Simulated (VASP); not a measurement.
Crystal: BaGaSiCl.

```
Ba Ga Si Cl
1.0
     2.70450    1.56144    3.75275
    -2.70450    1.56144    3.75275
     0.00000   -3.12288    3.75275
Ba Ga Si Cl
1 1 1 1
Direct
  0.71331 0.71331 0.71331
  0.24131 0.24131 0.24131
  0.08308 0.08308 0.08308
  0.39597 0.39597 0.39597
```

The cell was generated, and may not be a known phase.

* Program: VASP 6.6.1
* Task: relaxation of cell and atoms
* Functional: PBE
* Potentials or basis: VASP PAW PBE potentials, release 64 (Ba_sv, Ga_d, Si, Cl)
* Cutoff: 500 eV
* k mesh: 3 × 3 × 3
* Occupations: gaussian, width 0.15 eV
* Spin: no spin polarisation

At the start: pressure 37.6 GPa; volume 23.77 Å³/atom.

Where does the relaxation end?

Over 21 steps the energy falls by 1629.1 meV/atom and the volume is 25.62 Å³/atom (+7.8 %); space group R3m (No. 160, to 0.1 Å) before and after.

Step by step:
```csv
step,energy change (eV),largest force (eV/Å),pressure (GPa),volume (Å³)
1,0.0000,15.3582,37.56,95.09
2,-3.8943,0.2248,-4.89,184.43
3,-4.2492,0.2789,-4.37,174.14
4,-4.4803,0.3247,-3.98,166.57
5,-5.1616,0.9574,-0.24,128.67
6,-5.1583,0.9845,0.11,126.87
7,-5.2812,0.9344,-0.33,127.39
8,-5.5153,1.1778,-0.68,128.39
9,-5.5354,1.6716,-0.26,128.56
10,-5.6211,1.5751,-0.54,128.58
11,-5.7899,1.0705,-0.92,128.52
12,-5.7955,0.9549,-0.78,128.43
13,-5.9555,0.7026,-1.49,126.10
14,-6.2599,0.3049,-2.71,118.86
15,-6.2554,1.4247,0.95,103.50
16,-6.3721,0.5368,-2.45,113.05
17,-6.5030,0.2336,0.77,100.46
18,-6.5059,0.2774,0.27,101.85
19,-6.5139,0.1008,-0.10,102.75
20,-6.5140,0.0961,-0.13,102.83
21,-6.5165,0.0778,-0.02,102.48
```

Final structure:
```xyz
4
Lattice="2.6274 1.5169 4.2854 -2.6274 1.5169 4.2854 0.0000 -3.0338 4.2854" Properties=species:S:1:pos:R:3 pbc="T T T"
Ba    0.0000    0.0000    9.4351
Ga    0.0000    0.0000    2.9425
Si    0.0000    0.0000   12.6442
Cl    0.0000    0.0000    6.2661
```

Caveat: the k points lie up to 0.49 Å⁻¹ apart in the final cell; the relaxation stopped at a loose force limit of 0.08 eV/Å, so its end isn't a converged minimum.

Cost: the PBE cell relaxation behind this (4 atoms in its input) needed 7 min of wall time on one MPI rank of AMD EPYC 7R13. The command was `mpirun -np 1 vasp_std > vasp.out`. The host was shared with other jobs.
